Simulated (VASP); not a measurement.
K2S:

```
K S
1.0
     0.00000    3.65684    3.65684
     3.65684    0.00000    3.65684
     3.65684    3.65684    0.00000
K S
2 1
Cartesian
  1.8284 1.8284 1.8284
  5.4853 5.4853 5.4853
  0.0000 0.0000 0.0000
```

Base run:

| Quantity | Value |
| --- | --- |
| Program | VASP 6.6.1 |
| Functional | r2SCAN |
| Potentials or basis | VASP PAW PBE potentials, release 64 (K_sv, S) |
| Cutoff | 550 eV |
| k mesh | 6 × 6 × 6 |
| Occupations | fermi-dirac, width 0.05 eV |
| Spin | no spin polarisation |

Its results: band gap on the k mesh 2.85 eV (least direct gap 3.08 eV); pressure 0.9 GPa.

Task: The run is repeated on the same cell with these changes: functional from r2SCAN to LDA; potentials or basis from VASP PAW PBE potentials, release 64 (K_sv, S) to VASP PAW LDA potentials, release 64 (K_sv, S); cutoff from 550 eV to 500 eV. What comes out?

Result: Band gap on the k mesh 2.20 eV (least direct gap 2.44 eV); pressure -1.0 GPa.

Caveats: the PAW data sets were made with another functional, which shifts forces and pressure a little (at least some runs).

A k mesh can miss the band edges.

Wall time of the runs with 3 atoms in the input: LDA single point, 35 s; r2SCAN single point, 2.3 min. They ran on one MPI rank of Intel Xeon Platinum 8375C (Ice Lake). Launch command: `mpirun -np 1 vasp_std > vasp.out`. The times give a sense of scale, and aren't a controlled comparison. The hosts were shared with other jobs, which can slow a run.
